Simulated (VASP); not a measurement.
Write the native input for VASP 6.6.1 that does the following.

- Task: single point
- Functional: PBEsol
- Potentials or basis: VASP PAW PBE potentials, release 64 (Ti_sv, Co)
- Cutoff: 600 eV
- k mesh: 14 × 14 × 14
- Occupations: gaussian, width 0.1 eV
- Spin: collinear spin, ferromagnetic start
- Starting moments: [0.0, 0.27] μB
- Dipole correction: no
- Further INCAR settings: ALGO = Normal; EDIFF = 1e-06; NBANDS = 22

The structure of TiCo lies in POSCAR:

```
TiCo
1.0
    2.9385387605      0.0000000000      0.0000000000
    0.0000000000      2.9385387605      0.0000000000
    0.0000000000      0.0000000000      2.9385387605
Ti Co
1 1
Direct
    0.5000000000      0.5000000000      0.5000000000
    0.0000000000      0.0000000000      0.0000000000
```

These files were run (other wordings do the same):

INCAR

```
  PREC = Accurate
  ENCUT = 600
  EDIFF = 1E-6
  ISMEAR = 0
  SIGMA = 0.1
  LREAL = F
  LASPH = T
  NELM = 200
  ALGO = Normal
  ISIF = 2
  LWAVE = F
  LCHARG = F
  ISPIN = 2
  MAGMOM = 0 0.27
  LORBIT = 11
  LMAXMIX = 4
  GGA = PS
  NBANDS = 22
  GGA_COMPAT = F
```

KPOINTS

```
regular mesh
0
Gamma
  14 14 14
```

Potentials or basis: VASP PAW PBE potentials, release 64 (Ti_sv, Co).

Launch:

```sh
$ cat potpaw_PBE.64/Ti_sv/POTCAR potpaw_PBE.64/Co/POTCAR > POTCAR
$ mpirun -np 1 vasp_std > vasp.out
```

Results of the run:

```
Pressure                                              : -0.7 GPa
Net moment                                            : 0.58 μB per cell
Site moments                                          : Ti -0.01; Co +0.61 μB
Valence electrons inside the program's atomic spheres : Ti 10.36; Co 8.38
```

Caveat: the PAW data sets were made with another functional, which shifts forces and pressure a little.

Run time: 5.2 min on 1 thread of Oxide Virtual Turin-like Processor (shared host), peak memory 0.21 GiB.
